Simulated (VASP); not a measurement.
Runs of VASP 6.6.1 on FeO. The structure is cubic, space group Fm-3m (No. 225). The conventional cell has a = 4.332 Å, b = 4.332 Å, c = 4.332 Å, α = 90.00°, β = 90.00°, γ = 90.00°. Within 2.9 Å of Fe (site symmetry m-3m) lie 6 O at 2.17 Å. O (site symmetry m-3m) has 6 Fe at 2.17 Å within 2.9 Å. 

| spin | fixed moment (μB) | pressure (GPa) | moment (μB) |
| --- | --- | --- | --- |
| collinear, ferromagnetic start | 3.05 | (a) | 3.05 |
| collinear, ferromagnetic start | 1.52 | -18.7 | 1.52 |
| collinear, zero start | 0.0 | -18.5 | 0.00 |
| collinear, ferromagnetic start | 0.76 | -20.5 | 0.76 |

Alike in all rows: task single point; level PBE+U; potentials or basis VASP PAW PBE potentials, release 64 (Fe, O); Fe d U = 5.3 eV; cell as given; k mesh 9 × 9 × 9; cutoff (eV) 600; smearing fermi-dirac 0.05 eV.

Task: Fill in the values left out.

Result: (a) -8.8.

Caveats: the cell stands under tension; the total moment is fixed, so each spin has its own Fermi level and the state may be an excited one (at least some runs); a cell with one magnetic atom can't hold antiferromagnetic order, which such compounds often take (at least some runs); the total moment is fixed, so each spin has its own Fermi level (at least some runs).

Timing: 4 timed runs behind this (PBE+U single point; inputs of 2 atoms) needed 19 to 47 s of wall time each, on one MPI rank of Intel Xeon (Emerald Rapids) or Intel Xeon 8481C. Launch command: `mpirun -np 1 vasp_std > vasp.out`. The hosts were shared with other jobs, which can slow a run.
